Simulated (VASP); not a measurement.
# Ta in VASP: further runs

The runs below take Ta through single point, with r2SCAN.

Everything below comes from runs of VASP 6.6.1. Logs are shortened: lines on timing, memory, paths and dates and some standing lists are left out, and cuts for length are marked.

## Step 1: The cell of the first run

The cell holds a slab with vacuum, 5 atoms: a = 2.862 Å, b = 2.862 Å, c = 25.347 Å, α = 90.00°, β = 90.00°, γ = 109.47°.

## Step 2: Single point, r2SCAN

The input, POSCAR:

```
Ta
1.0
    2.8619809404      0.0000000000      0.0000000000
   -0.9539936468      2.6983015075      0.0000000000
    0.0000000000      0.0000000000     25.3472000000
Ta
5
Direct
    0.0000000000      0.0000000000      0.3200279312
    0.5000000000      0.5000000000      0.4080308131
    0.0000000000      0.0000000000      0.5000000011
    0.5000000000      0.5000000000      0.5919691855
    0.0000000000      0.0000000000      0.6799720692
```

The input, INCAR.step1:

```
ALGO = Normal
DIPOL = 0.5 0.5 0.500
EDIFF = 1E-4
ENCUT = 520
GGA = PE
IDIPOL = 3
ISMEAR = -1
LASPH = True
LCHARG = False
LDIPOL = True
LREAL = False
LWAVE = True
NBANDS = 36
NELM = 60
PREC = Accurate
SIGMA = 0.05
```

The input, INCAR.step2:

```
ALGO = Normal
DIPOL = 0.5 0.5 0.500
EDIFF = 1E-6
ENCUT = 520
IDIPOL = 3
ISIF = 2
ISMEAR = -1
ISTART = 1
LASPH = True
LCHARG = False
LDIPOL = True
LMIXTAU = True
LREAL = False
LWAVE = False
METAGGA = R2SCAN
NBANDS = 36
NELM = 60
PREC = Accurate
SIGMA = 0.05
```

The input, KPOINTS:

```
k-points
0
Gamma
  12 12 1
```

Potentials or basis: VASP PAW PBE potentials, release 64 (Ta_pv).

The run is started by

```console
$ cat potpaw_PBE.64/Ta_pv/POTCAR > POTCAR
$ cp INCAR.step1 INCAR
$ mpirun -np 1 vasp_std > vasp.out
$ cp INCAR.step2 INCAR
$ mpirun -np 1 vasp_std > vasp.out
```

OUTCAR:

```text
EDIFF = 1E-6
   ENCUT = 520
   ISIF = 2
   ISMEAR = -1
   ISTART = 1
   LASPH = True
   LREAL = False
   METAGGA = R2SCAN
   NELM = 60
   PREC = Accurate

 ion  position               nearest neighbor table
   1  0.000  0.000  0.320-   2 2.78   2 2.78   2 3.23   2 3.23
   2  0.500  0.500  0.408-   1 2.78   1 2.78   3 2.86   3 2.86   1 3.23   1 3.23   3 3.30   3 3.30

   3  0.000  0.000  0.500-   4 2.86   4 2.86   2 2.86   2 2.86   4 3.30   4 3.30   2 3.30   2 3.30

   4  0.500  0.500  0.592-   5 2.78   5 2.78   3 2.86   3 2.86   5 3.23   5 3.23   3 3.30   3 3.30

   5  0.000  0.000  0.680-   4 2.78   4 2.78   4 3.23   4 3.23

  LATTYP: Found a base centered orthorhombic cell.
 ALAT       =     3.3047309328
 B/A-ratio  =     1.4142135624
 C/A-ratio  =     7.6699738998

  Lattice vectors:

 A1 = (   2.8619809404,   0.0000000000,   0.0000000000)
 A2 = (  -0.9539936468,   2.6983015075,   0.0000000000)
 A3 = (   0.0000000000,   0.0000000000,  25.3472000000)

Analysis of symmetry for initial positions (statically):
=====================================================================
 Subroutine PRICEL returns:
 Original cell was already a primitive cell.

 Routine SETGRP: Setting up the symmetry group for a
 base centered orthorhombic supercell.

 Subroutine GETGRP returns: Found  8 space group operations
 (whereof  8 operations were pure point group operations)
 out of a pool of  8 trial point group operations.

The static configuration has the point symmetry D_2h.

Analysis of symmetry for dynamics (positions and initial velocities):
=====================================================================
 Subroutine PRICEL returns:
 Original cell was already a primitive cell.

 Routine SETGRP: Setting up the symmetry group for a
 base centered orthorhombic supercell.

 Subroutine GETGRP returns: Found  8 space group operations
 (whereof  8 operations were pure point group operations)
 out of a pool of  8 trial point group operations.

The dynamic configuration has the point symmetry D_2h.

 Subroutine INISYM returns: Found  8 space group operations
 (whereof  8 operations are pure point group operations),
 and found     1 'primitive' translations

----------------------------------------------------------------------------------------

                                     Primitive cell

  volume of cell :     195.7434

  direct lattice vectors                    reciprocal lattice vectors
     2.861980940  0.000000000  0.000000000     0.349408337  0.123534502  0.000000000
    -0.953993647  2.698301508  0.000000000     0.000000000  0.370603506  0.000000000
     0.000000000  0.000000000 25.347200000     0.000000000  0.000000000  0.039452089

  length of vectors
     2.861980940  2.861980940 25.347200000     0.370603506  0.370603506  0.039452089

  position of ions in fractional coordinates (direct lattice)
     0.000000000  0.000000000  0.320027931
     0.500000000  0.500000000  0.408030813
     0.000000000  0.000000000  0.500000001
     0.500000000  0.500000000  0.591969185
     0.000000000  0.000000000  0.679972069

  ion indices of the primitive-cell ions
   primitive index   ion index
                 1           1
                 2           2
                 3           3
                 4           4
                 5           5

----------------------------------------------------------------------------------------

 KPOINTS: k-points

Automatic generation of k-mesh.
 Grid dimensions read from file:
 generate k-points for:   12   12    1

 Generating k-lattice:

  Cartesian coordinates                     Fractional coordinates (reciprocal lattice)
     0.029117361  0.010294542  0.000000000     0.083333333  0.000000000  0.000000000
     0.000000000  0.030883626  0.000000000     0.000000000  0.083333333  0.000000000
     0.000000000  0.000000000  0.039452089     0.000000000  0.000000000  1.000000000

  Length of vectors
     0.030883626  0.030883626  0.039452089

  Shift w.r.t. Gamma in fractional coordinates (k-lattice)
     0.000000000  0.000000000  0.000000000

 Subroutine IBZKPT returns following result:
 ===========================================

 Found     43 irreducible k-points:

 Following reciprocal coordinates:
            Coordinates               Weight
  0.000000  0.000000  0.000000      1.000000
  0.083333 -0.000000  0.000000      4.000000
  0.166667 -0.000000  0.000000      4.000000
  0.250000  0.000000  0.000000      4.000000
  0.333333 -0.000000  0.000000      4.000000
  0.416667 -0.000000  0.000000      4.000000
[... 16 lines left out ...]
  0.500000  0.166667  0.000000      4.000000
 -0.416667  0.166667  0.000000      4.000000
 [... further k-points ...]
   k-points           NKPTS =     43   k-points in BZ     NKDIM =     43   number of bands    NBANDS=     36
   number of dos      NEDOS =    301   number of ions     NIONS =      5
   total plane-waves  NPLWV = 110592
   dimension x,y,z NGX =    24 NGY =   24 NGZ =  192
   dimension x,y,z NGXF=    48 NGYF=   48 NGZF=  384
   ions per type =               5
   NGX,Y,Z   is equivalent  to a cutoff of  13.94, 13.94, 12.59 a.u.
   NGXF,Y,Z  is equivalent  to a cutoff of  27.88, 27.88, 25.19 a.u.
 SYSTEM =  unknown system
   PREC   = accura    normal or accurate (medium, high low for compatibility)
   ISTART =      1    job   : 0-new  1-cont  2-samecut
   ICHARG =      0    charge: 1-file 2-atom 10-const
   ISPIN  =      1    spin polarized calculation?
   LNONCOLLINEAR =      F non collinear calculations
   LSORBIT =      F    spin-orbit coupling
   LASPH  =      T    aspherical Exc in radial PAW
   ENCUT  =  520.0 eV  38.22 Ry    6.18 a.u.   5.32  5.32 47.13*2*pi/ulx,y,z
   NELM   =     60;   NELMIN=  2; NELMDL=  0     # of ELM steps
   EDIFF  = 0.1E-05   stopping-criterion for ELM
   LREAL  =      F    real-space projection
   EDIFFG = 0.1E-04   stopping-criterion for IOM
   NSW    =      0    number of steps for IOM
   IBRION =     -1    ionic relax: 0-MD 1-quasi-New 2-CG
   NFREE  =      0    steps in history (QN), initial steepest desc. (CG)
   ISIF   =      2    stress and relaxation
   ISYM   =      2    0-nonsym 1-usesym 2-fastsym
   POTIM  = 0.5000    time-step for ionic-motion
   TEBEG  =    0.0;   TEEND  =   0.0 temperature during run
   PSTRESS=    0.0 pullay stress
   NELECT =      55.0000    total number of electrons
   NUPDOWN=      -1.0000    fix difference up-down
   EMIN   =  10.00;   EMAX   =-10.00  energy-range for DOS
   EFERMI =   0.00;   METHOD = LEGACY
   ISMEAR =    -1;   SIGMA  =   0.05  broadening in eV -4-tet -1-fermi 0-gaus
   EFERMI_NEDOS =   21; number of points for ismear=-14 and -15
   IALGO  =     38    algorithm
   IMIX   =      4    mixing-type and parameters
     AMIX     =   0.40;   BMIX     =  1.00
     AMIX_MAG =   1.60;   BMIX_MAG =  1.00
  volume/ion in A,a.u.               =      39.15       264.19
  Fermi-wavevector in a.u.,A,eV,Ry     =   1.072260  2.026277 15.643175  1.149741
  Thomas-Fermi vector in A             =   2.208025
   LORBIT       =      0    0 simple, 1 ext, 2 COOP (PROOUT), +10 PAW based schemes
   METAGGA = R2SCAN    functional components
   LHFCALC =     F    Hartree Fock is set to
   AEXX    =    0.0000 exact exchange contribution
   IVDW    =     0    specifies the selected vdW correction
   LEPSILON=     F    determine dielectric tensor
   LRPA    =     F    only Hartree local field effects (RPA)
 non-spin polarized calculation
  energy-cutoff  :      520.00
  volume of cell :      195.74
 maximum number of plane-waves:      5312
 NGX is ok and might be reduce to    24

 number of electron      54.9999997 magnetization

 dipolmoment           0.000000      0.000000     -0.000000 electrons x Angstroem

 Free energy of the ion-electron system (eV)
  ---------------------------------------------------
  ext. energy  EPLUGINS =         0.00000000
  ---------------------------------------------------
  free energy    TOTEN  =      -240.45563549 eV

  energy without entropy =     -240.40380910  energy(sigma->0) =     -240.42972230

 E-fermi :  -0.0027     XC(G=0):  -7.0641

 val. band max:       -0.0143998667   @ k =  -0.3333   0.2500   0.0000
 cond. band min:       0.0162349795   @ k =   0.1667   0.1667   0.0000
 fundamental gap:      0.0306348462
 Fermi energy:        -0.0027353347

 k-point     1 :       0.0000    0.0000    0.0000
  band No.  band energies     occupation
      1     -35.6080      2.00000
      2     -35.5433      2.00000
      3     -35.0969      2.00000
      4     -34.8497      2.00000
      5     -34.8456      2.00000
      6     -34.6476      2.00000
[... 28 lines left out ...]
     35       3.5077      0.00000
     36       3.5426      0.00000

 k-point     2 :       0.0833   -0.0000    0.0000
  band No.  band energies     occupation
      1     -35.5886      2.00000
      2     -35.5327      2.00000
      3     -35.1124      2.00000
      4     -34.9005      2.00000
      5     -34.8660      2.00000
      6     -34.6693      2.00000
[... 28 lines left out ...]
     35       3.3444      0.00000
     36       3.5677      0.00000

 k-point     3 :       0.1667   -0.0000    0.0000
  band No.  band energies     occupation
      1     -35.5367      2.00000
      2     -35.5066      2.00000
      3     -35.1712      2.00000
      4     -35.0488      2.00000
      5     -34.9504      2.00000
      6     -34.7397      2.00000
[... 28 lines left out ...]
     35       3.2382      0.00000
     36       3.3795      0.00000
[... 742 lines left out ...]
 k-point    23 :       0.5000    0.1667    0.0000
  band No.  band energies     occupation
      1     -35.6344      2.00000
      2     -35.6287      2.00000
      3     -35.4746      2.00000
      4     -35.4477      2.00000
      5     -35.2601      2.00000
      6     -35.1415      2.00000
[... 28 lines left out ...]
     35       3.9934      0.00000
     36       4.2170      0.00000

 k-point    24 :      -0.4167    0.1667    0.0000
  band No.  band energies     occupation
      1     -35.5606      2.00000
      2     -35.5591      2.00000
      3     -35.4205      2.00000
      4     -35.4189      2.00000
      5     -35.1876      2.00000
      6     -35.1766      2.00000
[... 28 lines left out ...]
     35       3.7391      0.00000
     36       3.9030      0.00000

 [... further k-points ...]

------------------------ aborting loop because EDIFF is reached ----------------------------------------

 vacuum level on the upper side and lower side of the slab       (xc-potential included)         0.028         0.028

  FORCE on cell =-STRESS in cart. coord.  units (eV):
  Direction    XX          YY          ZZ          XY          YZ          ZX
  --------------------------------------------------------------------------------------
  -------------------------------------------------------------------------------------
  Total       -2.2244191     -2.1029415      0.2802867      0.1717952      0.0000000      0.0000000
  in kB      -18.2070668    -17.2127620      2.2941718      1.4061592      0.0000000      0.0000000
  external PRESSURE =     -11.0418857 kB  Pullay stress =       0.0000000 kB

 VOLUME and BASIS-vectors are now :
 -----------------------------------------------------------------------------
  energy-cutoff  :      520.00
  volume of cell :      195.74
      direct lattice vectors                 reciprocal lattice vectors
     2.861980940  0.000000000  0.000000000     0.349408337  0.123534502  0.000000000
    -0.953993647  2.698301508  0.000000000     0.000000000  0.370603506  0.000000000
     0.000000000  0.000000000 25.347200000     0.000000000  0.000000000  0.039452089

 POSITION                                       TOTAL-FORCE (eV/Angst)
 -----------------------------------------------------------------------------------
      0.00000      0.00000      8.11181         0.000000      0.000000     -0.031503
      0.95399      1.34915     10.34244         0.000000      0.000000     -0.003937
      0.00000      0.00000     12.67360        -0.000000      0.000000      0.000000
      0.95399      1.34915     15.00476        -0.000000     -0.000000      0.003937
      0.00000      0.00000     17.23539         0.000000      0.000000      0.031503
 -----------------------------------------------------------------------------------
    total drift:                               -0.000000     -0.000000     -0.000002

  FREE ENERGIE OF THE ION-ELECTRON SYSTEM (eV)
  ---------------------------------------------------
  free  energy   TOTEN  =      -240.4556354875 eV

  energy  without entropy=     -240.4038091026  energy(sigma->0) =     -240.42972230

 vacuum level on the upper side and lower side of the slab         4.849         4.849
```

It took 47 min on 1 thread of Oxide Virtual Turin-like, shared host; peak memory 0.47 GiB.

Results:

```yaml
Free_energy: -240.4556 eV
Largest_force: 0.032 eV/Å
Band_gap_on_the_k_mesh: zero (an odd number of electrons rules out a gap without spin polarisation)
```

Forces on the atoms (eV/Å):
```
Ta   0.000  0.000 -0.032
Ta   0.000  0.000 -0.004
Ta   0.000  0.000  0.000
Ta   0.000  0.000  0.004
Ta   0.000  0.000  0.032
```

Caveat: the PAW data sets were made with another functional, which shifts forces and pressure a little; spin-orbit coupling is left out, which moves the levels of the heavy elements.

## Step 3: Single point, r2SCAN

POSCAR is that of step 2.

The input, INCAR.step1:

```
SYSTEM = Ta
PREC     = Accurate       ! precision mode
ENCUT    = 520            ! plane-wave cutoff, eV
ISMEAR   = -1             ! smearing method
SIGMA    = 0.05           ! smearing width, eV
LREAL    = .FALSE.        ! projectors in reciprocal space
LASPH    = .TRUE.         ! aspherical terms in the spheres
NELM     = 80             ! most SCF steps
LDIPOL   = .TRUE.       
IDIPOL   = 3            
DIPOL    = 0.5 0.5 0.500
NBANDS   = 36             ! bands
GGA      = PE             ! functional
ALGO     = Normal         ! electronic algorithm
EDIFF    = 1E-4           ! SCF threshold, eV
LWAVE    = .TRUE.         ! write WAVECAR
LCHARG   = .FALSE.        ! write CHGCAR
```

The input, INCAR.step2:

```
SYSTEM = Ta
PREC     = Accurate       ! precision mode
ENCUT    = 520            ! plane-wave cutoff, eV
EDIFF    = 1E-7           ! SCF threshold, eV
ISMEAR   = -1             ! smearing method
SIGMA    = 0.05           ! smearing width, eV
LREAL    = .FALSE.        ! projectors in reciprocal space
LASPH    = .TRUE.         ! aspherical terms in the spheres
NELM     = 80             ! most SCF steps
ALGO     = Normal         ! electronic algorithm
ISIF     = 2              ! what is computed and relaxed
LWAVE    = .FALSE.        ! write WAVECAR
LCHARG   = .FALSE.        ! write CHGCAR
LDIPOL   = .TRUE.       
IDIPOL   = 3            
DIPOL    = 0.5 0.5 0.500
METAGGA  = R2SCAN         ! meta-GGA
LMIXTAU  = .TRUE.       
NBANDS   = 36             ! bands
ISTART   = 1
```

The input, KPOINTS:

```
regular mesh
0
G
  12 12 1
  0 0 0
```

Potentials or basis: VASP PAW PBE potentials, release 64 (Ta_pv).

The run is started by

```console
$ cat potpaw_PBE.64/Ta_pv/POTCAR > POTCAR
$ cp INCAR.step1 INCAR
$ mpirun -np 1 vasp_std > vasp.out
$ cp INCAR.step2 INCAR
$ mpirun -np 1 vasp_std > vasp.out
```

It took 54 min on 1 thread of Oxide Virtual Turin-like, shared host; peak memory 0.47 GiB.

The run converged. Its results:

```yaml
Free_energy: -240.4556 eV
Largest_force: 0.032 eV/Å
Band_gap_on_the_k_mesh: zero (an odd number of electrons rules out a gap without spin polarisation)
```

Forces on the atoms (eV/Å):
```
Ta   0.000  0.000 -0.032
Ta   0.000  0.000 -0.004
Ta   0.000  0.000  0.000
Ta   0.000  0.000  0.004
Ta   0.000  0.000  0.032
```

Levels at points of the mesh, in eV from the Fermi level:
| k point | band 24 | band 25 | band 26 | band 27 | band 28 | band 29 | band 30 | band 31 |
| --- | --- | --- | --- | --- | --- | --- | --- | --- |
| (0.00, 0.00, 0.00) | -0.44 | -0.33 | 0.11 | 0.48 | 0.51 | 0.68 | 0.91 | 0.94 |
| (0.50, 0.00, 0.00) | -1.44 | -1.37 | -0.43 | -0.08 | 0.47 | 1.00 | 1.55 | 3.43 |
| (0.50, 0.50, 0.00) | -1.42 | -0.58 | -0.16 | 1.27 | 1.90 | 2.02 | 2.37 | 2.61 |

Caveat: the PAW data sets were made with another functional, which shifts forces and pressure a little; spin-orbit coupling is left out, which moves the levels of the heavy elements.

The gap in the log of VASP goes by the Fermi energy; the results here count the filled bands.